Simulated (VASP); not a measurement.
# RuBrCl in VASP: settings compared, part 2 of 3

VASP 6.6.1. Earlier steps stand in the parts before.

**3. Single point, PBEsol**

This run uses another cell than the first one.

INCAR reads:

```
SYSTEM = RuBrCl
  PREC = Accurate
  ENCUT = 520
  EDIFF = 1E-6
  ISMEAR = -1
  SIGMA = 0.02
  LREAL = .FALSE.
  LASPH = .TRUE.
  NELM = 60
  ALGO = Normal
  ISIF = 2
  LWAVE = .FALSE.
  LCHARG = .FALSE.
  LDIPOL = .TRUE.
  IDIPOL = 3
  DIPOL = 0.5 0.5 0.300
  GGA = PS
  NBANDS = 21
```

KPOINTS reads:

```
regular mesh
0
G
  12 12 1
  0 0 0
```

POSCAR reads:

```
RuBrCl
1.0
    3.6385195212      0.0000000000      0.0000000000
   -1.8192597606      3.1510503375      0.0000000000
    0.0000000000      0.0000000000     29.9556252544
Ru Cl Br
1 1 1
Direct
    0.0000000000      0.0000000000      0.3013249589
    0.3333333333      0.6666666667      0.3414800389
    0.6666666667      0.3333333333      0.2585282166
```

Potentials or basis: VASP PAW PBE potentials, release 64 (Ru_pv, Cl, Br).

On the command line:

```console
cat potpaw_PBE.64/Ru_pv/POTCAR potpaw_PBE.64/Cl/POTCAR potpaw_PBE.64/Br/POTCAR > POTCAR
mpirun -np 1 vasp_std > vasp.out
```

OUTCAR:

```text
SYSTEM = RuBrCl
   PREC = Accurate
   ENCUT = 520
   EDIFF = 1E-6
   ISMEAR = -1
   LREAL = .FALSE.
   LASPH = .TRUE.
   NELM = 60
   ISIF = 2
   GGA = PS

 ion  position               nearest neighbor table
   1  0.000  0.000  0.301-   2 2.42   2 2.42   2 2.42   3 2.46   3 2.46   3 2.46
   2  0.333  0.667  0.341-   1 2.42   1 2.42   1 2.42
   3  0.667  0.333  0.259-   1 2.46   1 2.46   1 2.46

  LATTYP: Found a hexagonal cell.
 ALAT       =     3.6385195212
 C/A-ratio  =     8.2329159099

  Lattice vectors:

 A1 = (   3.6385195212,   0.0000000000,   0.0000000000)
 A2 = (  -1.8192597606,   3.1510503375,   0.0000000000)
 A3 = (   0.0000000000,   0.0000000000,  29.9556252544)

Analysis of symmetry for initial positions (statically):
=====================================================================
 Subroutine PRICEL returns:
 Original cell was already a primitive cell.

 Routine SETGRP: Setting up the symmetry group for a
 hexagonal supercell.

 Subroutine GETGRP returns: Found  6 space group operations
 (whereof  6 operations were pure point group operations)
 out of a pool of 24 trial point group operations.

The static configuration has the point symmetry C_3v.

Analysis of symmetry for dynamics (positions and initial velocities):
=====================================================================
 Subroutine PRICEL returns:
 Original cell was already a primitive cell.

 Routine SETGRP: Setting up the symmetry group for a
 hexagonal supercell.

 Subroutine GETGRP returns: Found  6 space group operations
 (whereof  6 operations were pure point group operations)
 out of a pool of 24 trial point group operations.

The dynamic configuration has the point symmetry C_3v.

 Subroutine INISYM returns: Found  6 space group operations
 (whereof  6 operations are pure point group operations),
 and found     1 'primitive' translations

----------------------------------------------------------------------------------------

                                     Primitive cell

  volume of cell :     343.4460

  direct lattice vectors                    reciprocal lattice vectors
     3.638519521  0.000000000  0.000000000     0.274837058  0.158677249  0.000000000
    -1.819259761  3.151050338  0.000000000     0.000000000  0.317354499  0.000000000
     0.000000000  0.000000000 29.955625254     0.000000000  0.000000000  0.033382712

  length of vectors
     3.638519521  3.638519521 29.955625254     0.317354499  0.317354499  0.033382712

  position of ions in fractional coordinates (direct lattice)
     0.000000000  0.000000000  0.301324959
     0.333333333  0.666666667  0.341480039
     0.666666667  0.333333333  0.258528217

  ion indices of the primitive-cell ions
   primitive index   ion index
                 1           1
                 2           2
                 3           3

----------------------------------------------------------------------------------------

 KPOINTS: regular mesh

Automatic generation of k-mesh.
 Grid dimensions read from file:
 generate k-points for:   12   12    1

 Generating k-lattice:

  Cartesian coordinates                     Fractional coordinates (reciprocal lattice)
     0.022903088  0.013223104  0.000000000     0.083333333  0.000000000  0.000000000
     0.000000000  0.026446208  0.000000000     0.000000000  0.083333333  0.000000000
     0.000000000  0.000000000  0.033382712     0.000000000  0.000000000  1.000000000

  Length of vectors
     0.026446208  0.026446208  0.033382712

  Shift w.r.t. Gamma in fractional coordinates (k-lattice)
     0.000000000  0.000000000  0.000000000

 Subroutine IBZKPT returns following result:
 ===========================================

 Found     19 irreducible k-points:

 Following reciprocal coordinates:
            Coordinates               Weight
  0.000000  0.000000  0.000000      1.000000
  0.083333 -0.000000  0.000000      6.000000
  0.166667 -0.000000  0.000000      6.000000
  0.250000 -0.000000  0.000000      6.000000
  0.333333 -0.000000  0.000000      6.000000
  0.416667 -0.000000  0.000000      6.000000
[... 11 lines left out ...]
  0.333333  0.250000  0.000000     12.000000
  0.333333  0.333333  0.000000      2.000000
   k-points           NKPTS =     19   k-points in BZ     NKDIM =     19   number of bands    NBANDS=     21
   number of dos      NEDOS =    301   number of ions     NIONS =      3
   total plane-waves  NPLWV = 175616
   dimension x,y,z NGX =    28 NGY =   28 NGZ =  224
   dimension x,y,z NGXF=    56 NGYF=   56 NGZF=  448
   ions per type =               1   1   1
   NGX,Y,Z   is equivalent  to a cutoff of  12.79, 12.79, 12.43 a.u.
   NGXF,Y,Z  is equivalent  to a cutoff of  25.59, 25.59, 24.86 a.u.
 SYSTEM =  RuBrCl
   PREC   = accura    normal or accurate (medium, high low for compatibility)
   ISTART =      0    job   : 0-new  1-cont  2-samecut
   ICHARG =      2    charge: 1-file 2-atom 10-const
   ISPIN  =      1    spin polarized calculation?
   LNONCOLLINEAR =      F non collinear calculations
   LSORBIT =      F    spin-orbit coupling
   LASPH  =      T    aspherical Exc in radial PAW
   ENCUT  =  520.0 eV  38.22 Ry    6.18 a.u.   6.77  6.77 55.70*2*pi/ulx,y,z
   NELM   =     60;   NELMIN=  2; NELMDL= -5     # of ELM steps
   EDIFF  = 0.1E-05   stopping-criterion for ELM
   LREAL  =      F    real-space projection
   EDIFFG = 0.1E-04   stopping-criterion for IOM
   NSW    =      0    number of steps for IOM
   IBRION =     -1    ionic relax: 0-MD 1-quasi-New 2-CG
   NFREE  =      0    steps in history (QN), initial steepest desc. (CG)
   ISIF   =      2    stress and relaxation
   ISYM   =      2    0-nonsym 1-usesym 2-fastsym
   POTIM  = 0.5000    time-step for ionic-motion
   TEBEG  =    0.0;   TEEND  =   0.0 temperature during run
   PSTRESS=    0.0 pullay stress
   NELECT =      28.0000    total number of electrons
   NUPDOWN=      -1.0000    fix difference up-down
   EMIN   =  10.00;   EMAX   =-10.00  energy-range for DOS
   EFERMI =   0.00;   METHOD = LEGACY
   ISMEAR =    -1;   SIGMA  =   0.02  broadening in eV -4-tet -1-fermi 0-gaus
   EFERMI_NEDOS =   21; number of points for ismear=-14 and -15
   IALGO  =     38    algorithm
   IMIX   =      4    mixing-type and parameters
     AMIX     =   0.40;   BMIX     =  1.00
     AMIX_MAG =   1.60;   BMIX_MAG =  1.00
  volume/ion in A,a.u.               =     114.48       772.56
  Fermi-wavevector in a.u.,A,eV,Ry     =   0.709863  1.341447  6.856055  0.503906
  Thomas-Fermi vector in A             =   1.796558
   LORBIT       =      0    0 simple, 1 ext, 2 COOP (PROOUT), +10 PAW based schemes
   GGA     = PS    functional components
   LHFCALC =     F    Hartree Fock is set to
   AEXX    =    0.0000 exact exchange contribution
   IVDW    =     0    specifies the selected vdW correction
   LEPSILON=     F    determine dielectric tensor
   LRPA    =     F    only Hartree local field effects (RPA)
 non-spin polarized calculation
  energy-cutoff  :      520.00
  volume of cell :      343.45
 maximum number of plane-waves:      9274
 NGX is ok and might be reduce to    28
   NGX = 13   NGY = 13   NGZ =111

 number of electron      27.9999996 magnetization

 dipolmoment           0.000000      0.000000      0.041740 electrons x Angstroem

 Free energy of the ion-electron system (eV)
  ---------------------------------------------------
  ext. energy  EPLUGINS =         0.00000000
  ---------------------------------------------------
  free energy    TOTEN  =       -14.50664802 eV

  energy without entropy =      -14.50664802  energy(sigma->0) =      -14.50664802

 E-fermi :  -2.4058     XC(G=0):  -2.1754

 val. band max:       -2.9292132739   @ k =   0.1667   0.0833   0.0000
 cond. band min:      -1.7877213187   @ k =   0.2500  -0.0000   0.0000
 fundamental gap:      1.1414919552
 Fermi energy:        -2.4058319868

 k-point     1 :       0.0000    0.0000    0.0000
  band No.  band energies     occupation
      1     -44.9391      2.00000
      2     -44.9391      2.00000
      3     -44.8553      2.00000
      4     -20.2099      2.00000
      5     -19.0472      2.00000
      6      -9.2817      2.00000
[... 430 lines left out ...]
      5     -19.1721      2.00000
      6      -9.1200      2.00000
[... 13 lines left out ...]
     20       5.0762      0.00000
     21       5.3346      0.00000

------------------------ aborting loop because EDIFF is reached ----------------------------------------

 vacuum level on the upper side and lower side of the slab       (xc-potential included)         0.317        -0.330

  FORCE on cell =-STRESS in cart. coord.  units (eV):
  Direction    XX          YY          ZZ          XY          YZ          ZX
  --------------------------------------------------------------------------------------
  -------------------------------------------------------------------------------------
  Total        0.0181048      0.0181048      0.0069643      0.0000000      0.0000000      0.0000000
  in kB        0.0844590      0.0844590      0.0324885      0.0000000      0.0000000      0.0000000
  external PRESSURE =       0.0671355 kB  Pullay stress =       0.0000000 kB

 VOLUME and BASIS-vectors are now :
 -----------------------------------------------------------------------------
  energy-cutoff  :      520.00
  volume of cell :      343.45
      direct lattice vectors                 reciprocal lattice vectors
     3.638519521  0.000000000  0.000000000     0.274837058  0.158677249  0.000000000
    -1.819259761  3.151050338  0.000000000     0.000000000  0.317354499  0.000000000
     0.000000000  0.000000000 29.955625254     0.000000000  0.000000000  0.033382712

 POSITION                                       TOTAL-FORCE (eV/Angst)
 -----------------------------------------------------------------------------------
      0.00000      0.00000      9.02638         0.000000     -0.000000     -0.005398
     -0.00000      2.10070     10.22925        -0.000000      0.000000      0.015994
      1.81926      1.05035      7.74437         0.000000      0.000000     -0.010596
 -----------------------------------------------------------------------------------
    total drift:                                0.000000     -0.000000     -0.000315

  FREE ENERGIE OF THE ION-ELECTRON SYSTEM (eV)
  ---------------------------------------------------
  free  energy   TOTEN  =       -14.5066480238 eV

  energy  without entropy=      -14.5066480238  energy(sigma->0) =      -14.50664802

 vacuum level on the upper side and lower side of the slab         2.172         1.513
```

OSZICAR:

```text
N       E                     dE             d eps       ncg     rms          rms(c)
DAV:   1     0.173089564827E+03    0.17309E+03   -0.12443E+04  1102   0.971E+02
DAV:   2     0.204982370460E+01   -0.17104E+03   -0.16658E+03  1156   0.197E+02
DAV:   3    -0.145610601414E+02   -0.16611E+02   -0.16492E+02  1103   0.606E+01
DAV:   4    -0.148335028501E+02   -0.27244E+00   -0.27219E+00  1021   0.878E+00
[... 15 lines left out ...]
DAV:  20    -0.145066399751E+02   -0.67597E-05   -0.20248E-07   787   0.147E-03    0.563E-04
DAV:  21    -0.145066431343E+02   -0.31592E-05   -0.43048E-08   674   0.811E-04    0.227E-04
DAV:  22    -0.145066462821E+02   -0.31478E-05   -0.83742E-08   687   0.713E-04    0.309E-04
DAV:  23    -0.145066475171E+02   -0.12350E-05   -0.15665E-08   634   0.376E-04    0.162E-04
DAV:  24    -0.145066480238E+02   -0.50671E-06   -0.74013E-09   649   0.264E-04
   1 F= -.14506648E+02 E0= -.14506648E+02  d E =-.683224E-12
```

stdout:

```text
POSCAR found type information on POSCAR RuClBr
 POSCAR found :  3 types and       3 ions
 scaLAPACK will be used
 -----------------------------------------------------------------------------
|                                                                             |
|                                                                             |
|     You enforced a specific xc type in the INCAR file but a different       |
|     I HOPE YOU KNOW WHAT YOU ARE DOING!                                     |
|                                                                             |
 -----------------------------------------------------------------------------

 LDA part: xc-table for (Slater+PW92), standard interpolation
 POSCAR, INCAR and KPOINTS ok, starting setup
 FFT: planning ... GRIDC
 FFT: planning ... GRID_SOFT
 FFT: planning ... GRID
 WAVECAR not read
 entering main loop
```

Wall time 5.8 min (1 thread of Oxide Virtual Turin-like, shared host); peak memory 0.47 GiB.

What came out:

- Free energy: -14.5066 eV
- Largest force: 0.016 eV/Å
- Band gap on the k mesh: 1.14 eV (least direct gap 1.15 eV)

Forces in eV/Å, atoms in the order of the input:
```
Ru   0.000  0.000 -0.005
Cl   0.000  0.000  0.016
Br   0.000  0.000 -0.011
```

Caveat: the PAW data sets were made with another functional, which shifts forces and pressure a little.

**4. Single point, PBE**

This run uses another cell than the first one.

INCAR reads:

```
  PREC = Accurate
  ENCUT = 520
  EDIFF = 1E-6
  ISMEAR = -1
  SIGMA = 0.02
  LREAL = F
  LASPH = T
  NELM = 60
  ALGO = Normal
  ISIF = 2
  LWAVE = F
  LCHARG = T
  LDIPOL = T
  IDIPOL = 3
  DIPOL = 0.5 0.5 0.300
  GGA = PE
  LELF = T
  LVHAR = T
  LVACPOTAV = T
  NBANDS = 21
```

KPOINTS reads:

```
Automatic mesh
0
Gamma
  12 12 1
```

POSCAR reads:

```
RuBrCl
1.0
    3.6616474720      0.0000000000      0.0000000000
   -1.8308237360      3.1710797305      0.0000000000
    0.0000000000      0.0000000000     29.9556252544
Ru Cl Br
1 1 1
Direct
    0.0000000000      0.0000000000      0.3014584007
    0.3333333333      0.6666666667      0.3431505609
    0.6666666667      0.3333333333      0.2567242528
```

On the command line:

```console
cat potpaw_PBE.64/Ru_pv/POTCAR potpaw_PBE.64/Cl/POTCAR potpaw_PBE.64/Br/POTCAR > POTCAR
mpirun -np 1 vasp_std > vasp.out
```

Run time: 5.1 min. Hardware: 1 thread of Oxide Virtual Turin-like, shared host; peak memory 0.49 GiB.

It converged, with:

```yaml
Free_energy: -13.1999 eV
Largest_force: 0.139 eV/Å
Band_gap_on_the_k_mesh: 1.15 eV
```

Forces on the atoms (eV/Å):
```
Ru   0.000  0.000 -0.077
Cl   0.000  0.000 -0.063
Br   0.000  0.000  0.139
```

Levels at points of the mesh, in eV from the valence-band top:
```tsv
k point	band 11	band 12	band 13	band 14	band 15	band 16	band 17	band 18
(0.00, 0.00, 0.00)	-2.96	-1.15	-1.15	-0.21	1.86	1.86	3.52	4.40
(0.50, 0.00, 0.00)	-3.86	-1.16	-0.37	-0.21	1.83	1.91	5.27	5.47
```

**5. Single point, LDA**

This run uses another cell than the first one.

INCAR reads:

```
SYSTEM = RuBrCl
PREC     = Accurate       ! precision mode
ENCUT    = 520            ! plane-wave cutoff, eV
EDIFF    = 1E-6           ! SCF threshold, eV
ISMEAR   = 0              ! smearing method
SIGMA    = 0.01           ! smearing width, eV
LREAL    = .FALSE.        ! projectors in reciprocal space
LASPH    = .TRUE.         ! aspherical terms in the spheres
NELM     = 80             ! most SCF steps
ALGO     = Normal         ! electronic algorithm
ISIF     = 2              ! what is computed and relaxed
LWAVE    = .FALSE.        ! write WAVECAR
LCHARG   = .TRUE.         ! write CHGCAR
LDIPOL   = .TRUE.       
IDIPOL   = 3            
DIPOL    = 0.5 0.5 0.300
GGA      = CA             ! functional
LELF     = .TRUE.         ! ELF
LVHAR    = .TRUE.       
LVACPOTAV= .TRUE.       
NBANDS   = 21             ! bands
```

KPOINTS reads:

```
regular mesh
0
G
  12 12 1
  0 0 0
```

POSCAR is that of step 4.

Potentials or basis: VASP PAW LDA potentials, release 64 (Ru_pv, Cl, Br).

On the command line:

```console
cat potpaw_LDA.64/Ru_pv/POTCAR potpaw_LDA.64/Cl/POTCAR potpaw_LDA.64/Br/POTCAR > POTCAR
mpirun -np 1 vasp_std > vasp.out
```

Wall time 5.5 min (1 thread of Oxide Virtual Turin-like, shared host); peak memory 0.39 GiB.

The run converged. Its results:

```yaml
Free_energy: -15.4563 eV
Largest_force: 0.929 eV/Å
Band_gap_on_the_k_mesh: 1.00 eV
```

Forces in eV/Å, atoms in the order of the input:
```
Ru   0.000  0.000 -0.116
Cl   0.000  0.000 -0.814
Br   0.000  0.000  0.929
```

Levels at points of the mesh, in eV from the valence-band top:
| k point | band 11 | band 12 | band 13 | band 14 | band 15 | band 16 | band 17 | band 18 |
| --- | --- | --- | --- | --- | --- | --- | --- | --- |
| (0.00, 0.00, 0.00) | -2.98 | -1.19 | -1.19 | -0.23 | 1.77 | 1.77 | 3.45 | 4.47 |
| (0.50, 0.00, 0.00) | -3.89 | -1.20 | -0.39 | -0.22 | 1.73 | 1.79 | 5.10 | 5.27 |

[end of part 2 of 3]
